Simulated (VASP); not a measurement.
Write the native input for VASP 6.6.1 that does the following.

| Item | Value |
| --- | --- |
| Task | single point |
| Functional | HSE06 |
| Potentials or basis | VASP PAW PBE potentials, release 64 (Li_sv, S) |
| Cutoff | 650 eV |
| k mesh | 6 × 6 × 6 |
| Occupations | gaussian, width 0.01 eV |
| Spin | no spin polarisation |
| Dipole correction | no |
| Grid for exact exchange (PRECFOCK) | Normal |
| Further INCAR settings | ALGO = Normal; EDIFF = 1e-06; NBANDS = 13 |
| Share of exact exchange | 0.25 |
| Screening parameter | 0.2079 1/Å |

Crystal: Li2S.

```
Li S
1.0
     0.00000    2.98358    2.79097
     2.98358    0.00000    2.79097
     2.98358    2.98358    0.00000
Li S
2 1
Direct
  0.25000 0.25000 0.25000
  0.75000 0.75000 0.75000
  0.00000 0.00000 0.00000
```

This cell differs from its parent crystal: epitaxial xy strain +4.9%.

These files were run (other wordings do the same):

POSCAR

```
Li2S
1.0
    0.0000000000      2.9835756813      2.7909673284
    2.9835756813      0.0000000000      2.7909673284
    2.9835756813      2.9835756813      0.0000000000
Li S
2 1
Direct
    0.2500000000      0.2500000000      0.2500000000
    0.7500000000      0.7500000000      0.7500000000
    0.0000000000      0.0000000000      0.0000000000
```

INCAR.step1

```
PREC     = Accurate       # precision mode
ENCUT    = 650            # plane-wave cutoff, eV
EDIFF    = 1E-5           # SCF threshold, eV
ISMEAR   = 0              # smearing method
SIGMA    = 0.01           # smearing width, eV
LREAL    = False          # projectors in reciprocal space
LASPH    = True           # aspherical terms in the spheres
NELM     = 120            # most SCF steps
ALGO     = Normal         # electronic algorithm
ISIF     = 2              # what is computed and relaxed
LWAVE    = True           # write WAVECAR
LCHARG   = False          # write CHGCAR
NBANDS   = 13             # bands
GGA      = PE             # functional
GGA_COMPAT= False
```

INCAR.step2

```
PREC     = Accurate       # precision mode
ENCUT    = 650            # plane-wave cutoff, eV
EDIFF    = 1E-6           # SCF threshold, eV
ISMEAR   = 0              # smearing method
SIGMA    = 0.01           # smearing width, eV
LREAL    = False          # projectors in reciprocal space
LASPH    = True           # aspherical terms in the spheres
NELM     = 120            # most SCF steps
ALGO     = Normal         # electronic algorithm
ISIF     = 2              # what is computed and relaxed
LWAVE    = False          # write WAVECAR
LCHARG   = False          # write CHGCAR
GGA      = PE             # functional
LHFCALC  = True           # exact exchange
HFSCREEN = 0.2079         # screening, 1/A
PRECFOCK = Normal       
NBANDS   = 13             # bands
ISTART   = 1            
GGA_COMPAT= False
```

KPOINTS

```
Automatic mesh
0
Gamma
  6 6 6
```

Potentials or basis: VASP PAW PBE potentials, release 64 (Li_sv, S).

The run is started by

```console
$ cat potpaw_PBE.64/Li_sv/POTCAR potpaw_PBE.64/S/POTCAR > POTCAR
$ cp INCAR.step1 INCAR
$ mpirun -np 1 vasp_std > vasp.out
$ cp INCAR.step2 INCAR
$ mpirun -np 1 vasp_std > vasp.out
```

Results of the run:

```json
{
 "Pressure": "-3.3 GPa",
 "Band gap on the k mesh": "4.08 eV (least direct gap 4.81 eV)"
}
```

Caveat: the cell differs from its parent crystal (epitaxial xy strain +4.9%); the cell stands under tension; the PAW data sets were made with another functional, which shifts forces and pressure a little.

Run time: 100 min on 1 thread of Intel Xeon 8259CL (shared host), peak memory 0.34 GiB.
